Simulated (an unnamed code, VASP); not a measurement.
## Two plane-wave programs on Ba

```
Ba
1.0
     3.46674   -2.50024    0.00000
     3.46674    2.50024    0.00000
     0.00000    0.00000    7.16848
Ba
2
Cartesian
  3.4667 -1.3333 1.7921
  3.4667 1.3333 5.3764
```

Alike in both runs: task single point; functional PBE; k mesh 10 × 10 × 6; occupations gaussian, width 0.1 eV; no spin polarisation.

|  | VASP | unnamed code |
| --- | --- | --- |
| version | VASP 6.6.1 | unnamed code |
| potentials or method | VASP PAW PBE potentials, release 64 (Ba_sv) | scalar-relativistic, plane waves, PAW |
| plane-wave cutoff (eV) | 520 | 420 |
| valence electrons in the cell | 20 | 20 |

|  | VASP | unnamed code | unnamed code less VASP |
| --- | --- | --- | --- |
| gap on the k mesh at the Fermi level (eV) | none | none | - |
| pressure (GPa) | 0.2 | 0.2 | -0.06 |
| traceless stress, the component that is largest in VASP (GPa) | 0.32 | 0.32 | -0.002 |
| rms of the force components (eV/Å) | 0.061 | 0.060 | -0.0009 |

Atom by atom the forces differ by 0.001 eV/Å (rms over components). A gap of «none» marks a metal or a gap that the smearing closes. The functional is the same, so the differences come from potentials, cutoffs and numerics.

Spin-orbit coupling is off throughout.

Run times:

|  | VASP | unnamed code |
| --- | --- | --- |
| wall time | not given | 33 s |
| run on | 1 core | 1 thread |
| processor | Intel Xeon 6975P-C (Granite Rapids) | not recorded |
| launch command | `mpirun -np 1 vasp_std > vasp.out` | `dft run input.yaml --threads 1 --pin off --max-ram 1331MiB --backend cpu --events-out ev --progress --plain --runs-dir out` |

Each run was timed once on a shared host, so it is rough. A run may also have computed things that aren't shown. The unnamed code was a development build. These times show the scale of the cost.
